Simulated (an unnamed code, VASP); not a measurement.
One calculation of Zr3Si, two programs

The input INCAR:

```
SYSTEM = Zr3Si
PREC     = Accurate       ! precision mode
ENCUT    = 520            ! plane-wave cutoff, eV
EDIFF    = 1E-6           ! SCF threshold, eV
ISMEAR   = 0              ! smearing method
SIGMA    = 0.05           ! smearing width, eV
LREAL    = .FALSE.        ! projectors in reciprocal space
LASPH    = .TRUE.         ! aspherical terms in the spheres
NELM     = 100            ! most SCF steps
ALGO     = Normal         ! electronic algorithm
ISIF     = 2              ! what is computed and relaxed
LWAVE    = .FALSE.        ! write WAVECAR
LCHARG   = .FALSE.        ! write CHGCAR
GGA      = PS             ! functional
NBANDS   = 28             ! bands
```

Contents of KPOINTS:

```
Automatic mesh
0
G
  8 8 8
  0 0 0
```

File POSCAR:

```
Zr3Si
1.0
    4.2572860831      0.0000000000      0.0000000000
    0.0000000000      4.2572860831      0.0000000000
    0.0000000000      0.0000000000      4.2572860831
Zr Si
3 1
Direct
    0.0000000000      0.5000000000      0.5000000000
    0.5000000000      0.5000000000      0.0000000000
    0.5000000000      0.0000000000      0.5000000000
    0.0000000000      0.0000000000      0.0469782852
```

Input for the unnamed code:

```yaml
crystal:
  lattice:
    - [4.2572860831, 0.0, 0.0]
    - [0.0, 4.2572860831, 0.0]
    - [0.0, 0.0, 4.2572860831]
  atoms:
    - { symbol: Zr, position: [0.0, 0.5, 0.5] }
    - { symbol: Zr, position: [0.5, 0.5, 0.0] }
    - { symbol: Zr, position: [0.5, 0.0, 0.5] }
    - { symbol: Si, position: [0.0, 0.0, 0.0469782852] }
basis:
  ecutwfc: 420
  ecutrho_ratio: 4
kpoints:
  mp_grid: { grid: [8, 8, 8] }
hamiltonian:
  xc: pbesol
scf:
  occupations: { method: gaussian, width: 0.05 }
output:
  forces: true
  stress: true
  eigenvalues: true
```

Alike in both runs: task single point; functional PBEsol; k mesh 8 × 8 × 8; occupations gaussian, width 0.05 eV; no spin polarisation.

|  | VASP | unnamed code |
| --- | --- | --- |
| version | VASP 6.6.1 | unnamed code |
| potentials or method | VASP PAW PBE potentials, release 64 (Zr_sv, Si) | scalar-relativistic, plane waves, PAW |
| plane-wave cutoff (eV) | 520 | 420 |
| valence electrons in the cell | 40 | 40 |

|  | VASP | unnamed code | unnamed code less VASP |
| --- | --- | --- | --- |
| pressure (GPa) | 0.8 | 0.7 | -0.12 |
| traceless stress, the component that is largest in VASP (GPa) | 0.06 | 0.06 | 0.000 |
| rms of the force components (eV/Å) | 0.344 | 0.342 | -0.0021 |

VASP's potentials were made for PBE, not for PBEsol. Atom by atom the forces differ by 0.002 eV/Å (rms over components).
